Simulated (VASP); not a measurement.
# TiAl19 in VASP: single point with PBE

Aim: the single point of TiAl19 with PBE.

Program: VASP 6.6.1. These are calculated values, not measurements. Logs are shortened: lines on timing, memory, paths and dates and some standing lists are left out, and cuts for length are marked.

### Step 1. The cell of the first run

The cell holds a slab with vacuum, 20 atoms: a = 5.715 Å, b = 5.715 Å, c = 21.332 Å, α = 90.00°, β = 90.00°, γ = 120.00°.

### Step 2. Single point, PBE

INCAR

```
SYSTEM = TiAl19
PREC = Accurate
ENCUT = 400
EDIFF = 1E-6
ISMEAR = 1
SIGMA = 0.1
LREAL = .False.
LASPH = .True.
NELM = 120
ALGO = Normal
ISIF = 2
LWAVE = .False.
LCHARG = .False.
LDIPOL = .True.
IDIPOL = 3
DIPOL = 0.5 0.5 0.500
GGA = PE
NBANDS = 50
GGA_COMPAT = .False.
NELMDL = -8
```

KPOINTS

```
regular mesh
0
Gamma
  9 9 1
  0 0 0
```

POSCAR

```
TiAl19
1.0
    5.7145624410      0.0000000000      0.0000000000
   -2.8572812707      4.9489562805      0.0000000000
    0.0000000000      0.0000000000     21.3318491343
Al Ti
19 1
Direct
    0.0000000000      0.0000000000      0.2812695684
    0.0000000000      0.5000000000      0.2812695684
    0.5000000000      1.0000000000      0.2812695684
    0.5000000000      0.5000000000      0.2812695684
    0.3333330000      0.1666670000      0.3906324282
    0.3333330000      0.6666670000      0.3906324282
    0.8333330000      0.1666670000      0.3906324282
    0.8333330000      0.6666670000      0.3906324282
    0.6666670000      0.8333330000      0.5000000000
    0.1666670000      0.3333330000      0.5000000000
    0.1666670000      0.8333330000      0.5000000000
    0.0000000000      0.5000000000      0.6093628597
    0.0000000000      0.0000000000      0.6093628597
    0.5000000000      0.5000000000      0.6093628597
    0.5000000000      0.0000000000      0.6093628597
    0.3333330000      0.6666670000      0.7187304316
    0.3333330000      0.1666670000      0.7187304316
    0.8333330000      0.6666670000      0.7187304316
    0.8333330000      0.1666670000      0.7187304316
    0.6666670000      0.3333330000      0.5000000000
```

Potentials or basis: VASP PAW PBE potentials, release 64 (Al, Ti_sv).

The run is started by

```console
$ cat potpaw_PBE.64/Al/POTCAR potpaw_PBE.64/Ti_sv/POTCAR > POTCAR
$ mpirun -np 1 vasp_std > vasp.out
```

OUTCAR:

```text
SYSTEM = TiAl19
   PREC = Accurate
   ENCUT = 400
   EDIFF = 1E-6
   ISMEAR = 1
   LREAL = .False.
   LASPH = .True.
   NELM = 120
   ISIF = 2
   GGA = PE
   NELMDL = -8

 ion  position               nearest neighbor table
   1  0.000  0.000  0.281-   5 2.86   8 2.86   7 2.86   3 2.86   3 2.86   4 2.86   4 2.86   2 2.86
                             2 2.86
   2  0.000  0.500  0.281-   6 2.86   7 2.86   8 2.86   4 2.86   4 2.86   3 2.86   3 2.86   1 2.86
                             1 2.86
   3  0.500  0.000  0.281-   7 2.86   6 2.86   5 2.86   1 2.86   1 2.86   2 2.86   2 2.86   4 2.86
                             4 2.86
   4  0.500  0.500  0.281-   8 2.86   5 2.86   6 2.86   2 2.86   2 2.86   1 2.86   1 2.86   3 2.86
                             3 2.86
   5  0.333  0.167  0.391-   1 2.86   4 2.86   3 2.86   7 2.86   7 2.86   8 2.86   8 2.86   6 2.86
                             6 2.86  10 2.86  20 2.86  11 2.86
   6  0.333  0.667  0.391-   2 2.86   3 2.86   4 2.86   8 2.86   8 2.86   7 2.86   7 2.86   5 2.86
                             5 2.86  11 2.86   9 2.86  10 2.86
   7  0.833  0.167  0.391-   3 2.86   2 2.86   1 2.86   5 2.86   5 2.86   6 2.86   6 2.86   8 2.86
                             8 2.86  20 2.86  10 2.86   9 2.86
   8  0.833  0.667  0.391-   4 2.86   1 2.86   2 2.86   6 2.86   6 2.86   5 2.86   5 2.86   7 2.86
                             7 2.86   9 2.86  11 2.86  20 2.86
   9  0.667  0.833  0.500-  13 2.86  14 2.86  15 2.86  11 2.86  11 2.86  10 2.86  10 2.86  20 2.86
[... 9 lines left out ...]
  14  0.500  0.500  0.609-  10 2.86   9 2.86  20 2.86  12 2.86  12 2.86  13 2.86  13 2.86  15 2.86
                            15 2.86  18 2.86  17 2.86  16 2.86
  15  0.500  0.000  0.609-  11 2.86  20 2.86   9 2.86  13 2.86  13 2.86  12 2.86  12 2.86  14 2.86
                            14 2.86  19 2.86  16 2.86  17 2.86
  16  0.333  0.667  0.719-  18 2.86  18 2.86  19 2.86  19 2.86  17 2.86  17 2.86  12 2.86  15 2.86
                            14 2.86
  17  0.333  0.167  0.719-  19 2.86  19 2.86  18 2.86  18 2.86  16 2.86  16 2.86  13 2.86  14 2.86
                            15 2.86
  18  0.833  0.667  0.719-  16 2.86  16 2.86  17 2.86  17 2.86  19 2.86  19 2.86  14 2.86  13 2.86
                            12 2.86
  19  0.833  0.167  0.719-  17 2.86  17 2.86  16 2.86  16 2.86  18 2.86  18 2.86  15 2.86  12 2.86
                            13 2.86
  20  0.667  0.333  0.500-  12 2.86  15 2.86  14 2.86  10 2.86  10 2.86  11 2.86  11 2.86   9 2.86
                             9 2.86   7 2.86   5 2.86   8 2.86

  LATTYP: Found a hexagonal cell.
 ALAT       =     5.7145624410
 C/A-ratio  =     3.7328928250

  Lattice vectors:

 A1 = (   5.7145624410,   0.0000000000,   0.0000000000)
 A2 = (  -2.8572812707,   4.9489562805,   0.0000000000)
 A3 = (   0.0000000000,   0.0000000000,  21.3318491343)

Analysis of symmetry for initial positions (statically):
=====================================================================
 Subroutine PRICEL returns:
 Original cell was already a primitive cell.

 Routine SETGRP: Setting up the symmetry group for a
[... 167 lines left out ...]
  Fermi-wavevector in a.u.,A,eV,Ry     =   0.794663  1.501695  8.591927  0.631489
  Thomas-Fermi vector in A             =   1.900839
   LORBIT       =      0    0 simple, 1 ext, 2 COOP (PROOUT), +10 PAW based schemes
   GGA     = PE    functional components
   LHFCALC =     F    Hartree Fock is set to
   AEXX    =    0.0000 exact exchange contribution
   IVDW    =     0    specifies the selected vdW correction
   LEPSILON=     F    determine dielectric tensor
   LRPA    =     F    only Hartree local field effects (RPA)
 non-spin polarized calculation
 Methfessel and Paxton  Order N= 1 SIGMA  =   0.10
  energy-cutoff  :      400.00
  volume of cell :      603.29
 maximum number of plane-waves:     11025
 NGX is ok and might be reduce to    40
   NGX = 19   NGY = 19   NGZ = 69

 number of electron      69.0000000 magnetization

 dipolmoment           0.000000      0.000000      0.001208 electrons x Angstroem

 Free energy of the ion-electron system (eV)
  ---------------------------------------------------
  ext. energy  EPLUGINS =         0.00000000
  ---------------------------------------------------
  free energy    TOTEN  =       -77.36888524 eV

  energy without entropy =      -77.36572197  energy(sigma->0) =      -77.36783082

 E-fermi :   2.5873     XC(G=0):  -6.4695

 val. band max:        2.5856864171   @ k =   0.2222   0.1111   0.0000
 cond. band min:       2.6002464406   @ k =   0.3333   0.1111   0.0000
 fundamental gap:      0.0145600236
 Fermi energy:         2.5872595552

 k-point     1 :       0.0000    0.0000    0.0000
  band No.  band energies     occupation
      1     -54.1837      2.00000
      2     -30.5050      2.00000
      3     -30.5050      2.00000
      4     -30.4225      2.00000
      5      -8.0232      2.00000
      6      -7.5394      2.00000
[... 577 lines left out ...]
     45       5.0919      0.00000
     46       5.4084      0.00000
 [bands above 46 left out]

------------------------ aborting loop because EDIFF is reached ----------------------------------------

 vacuum level on the upper side and lower side of the slab       (xc-potential included)        -0.295        -0.302

  FORCE on cell =-STRESS in cart. coord.  units (eV):
  Direction    XX          YY          ZZ          XY          YZ          ZX
  --------------------------------------------------------------------------------------
  -------------------------------------------------------------------------------------
  Total       -8.3950754     -8.3950756      3.3231660      0.0000001      0.0000000      0.0000000
  in kB      -22.2951337    -22.2951341      8.8254634      0.0000002      0.0000000      0.0000000
  external PRESSURE =     -11.9216015 kB  Pullay stress =       0.0000000 kB

 VOLUME and BASIS-vectors are now :
 -----------------------------------------------------------------------------
  energy-cutoff  :      400.00
  volume of cell :      603.29
      direct lattice vectors                 reciprocal lattice vectors
     5.714562441  0.000000000  0.000000000     0.174991526  0.101031406  0.000000000
    -2.857281271  4.948956281  0.000000000     0.000000000  0.202062807  0.000000000
     0.000000000  0.000000000 21.331849134     0.000000000  0.000000000  0.046878261

 POSITION                                       TOTAL-FORCE (eV/Angst)
 -----------------------------------------------------------------------------------
      0.00000      0.00000      6.00000         0.000000     -0.000000     -0.092206
     -1.42864      2.47448      6.00000        -0.112346     -0.064863     -0.124164
      2.85728      0.00000      6.00000        -0.000000      0.129726     -0.124164
      1.42864      2.47448      6.00000         0.112346     -0.064863     -0.124164
      1.42864      0.82483      8.33291         0.138738      0.080100      0.088437
     -0.00000      3.29931      8.33291         0.000000     -0.000000     -0.079057
[... 12 lines left out ...]
      4.28592      0.82483     15.33185        -0.112346      0.064863      0.124164
      2.85728      1.64965     10.66592         0.000000      0.000000     -0.000000
 -----------------------------------------------------------------------------------
    total drift:                               -0.005709      0.003296      0.030954

  FREE ENERGIE OF THE ION-ELECTRON SYSTEM (eV)
  ---------------------------------------------------
  free  energy   TOTEN  =       -77.3688852450 eV

  energy  without entropy=      -77.3657219697  energy(sigma->0) =      -77.36783082

 vacuum level on the upper side and lower side of the slab         6.383         6.375
```

It took 11 min on 1 thread of Oxide Virtual Turin-like, shared host; peak memory 0.56 GiB.

What came out:

```yaml
Free_energy: -77.3689 eV
Largest_force: 0.183 eV/Å
Band_gap_on_the_k_mesh: zero (an odd number of electrons rules out a gap without spin polarisation)
```

Forces on the atoms (eV/Å):
```
Al   0.000  0.000 -0.092
Al  -0.112 -0.065 -0.124
Al   0.000  0.130 -0.124
Al   0.112 -0.065 -0.124
Al   0.139  0.080  0.088
Al   0.000  0.000 -0.079
Al  -0.139  0.080  0.088
Al   0.000 -0.160  0.088
Al   0.000  0.000  0.000
Al   0.000  0.000  0.000
Al   0.000  0.000  0.000
Al  -0.139 -0.080 -0.088
Al   0.000  0.000  0.079
Al   0.139 -0.080 -0.088
Al   0.000  0.160 -0.088
Al   0.000  0.000  0.092
Al   0.112  0.065  0.124
Al   0.000 -0.130  0.124
Al  -0.112  0.065  0.124
Ti   0.000  0.000  0.000
```
